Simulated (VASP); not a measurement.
Here is a VASP 6.6.1 calculation.

INCAR

```
SYSTEM = In4S3
  PREC = Accurate
  ENCUT = 500
  EDIFF = 1E-6
  ISMEAR = 0
  SIGMA = 0.2
  LREAL = .False.
  LASPH = .True.
  NELM = 120
  ALGO = Normal
  ISIF = 2
  LWAVE = .False.
  LCHARG = .False.
  GGA = PE
  NBANDS = 44
  GGA_COMPAT = .False.
```

Contents of KPOINTS:

```
Automatic mesh
0
Gamma
  3 3 3
  0 0 0
```

File POSCAR:

```
In4S3
1.0
    6.7080137393      0.0000000033      0.0000000000
   -3.3540068725      5.8093103056      0.0000000000
    0.0000000000      0.0000000000      5.3092066972
In S
4 3
Direct
    0.3333333333      0.6666666667      0.0000000000
    0.6666666667      0.3333333333      0.0000000000
    0.0000000000      0.0000000000      0.2460347040
    0.0000000000      0.0000000000      0.7539652960
    0.6729110854      0.0000000000      0.5000000000
    0.0000000000      0.6729110854      0.5000000000
    0.3270889146      0.3270889146      0.5000000000
```

Potentials or basis: VASP PAW PBE potentials, release 64 (In_d, S).

The run is started by

```sh
$ cat potpaw_PBE.64/In_d/POTCAR potpaw_PBE.64/S/POTCAR > POTCAR
$ mpirun -np 1 vasp_std > vasp.out
```

Q: Predict the band gap on the k mesh.

A: 0.73 eV (least direct gap 1.02 eV).

Q: Predict the largest force.

A: 0.021 eV/Å.

Q: What does it give for the pressure?

A: 0.1 GPa.

Forces on the atoms (eV/Å):
```
In   0.000  0.000  0.000
In   0.000  0.000  0.000
In   0.000  0.000  0.009
In   0.000  0.000 -0.009
S    0.021  0.000  0.000
S   -0.010  0.018  0.000
S   -0.010 -0.018  0.000
```

Caveat: spin-orbit coupling is left out, which moves the levels of the heavy elements. A k mesh can miss the band edges.

Timing: the PBE single point behind this (7 atoms in its input) needed 1.9 min on one MPI rank of AMD EPYC (Zen 3). The host was shared with other jobs.
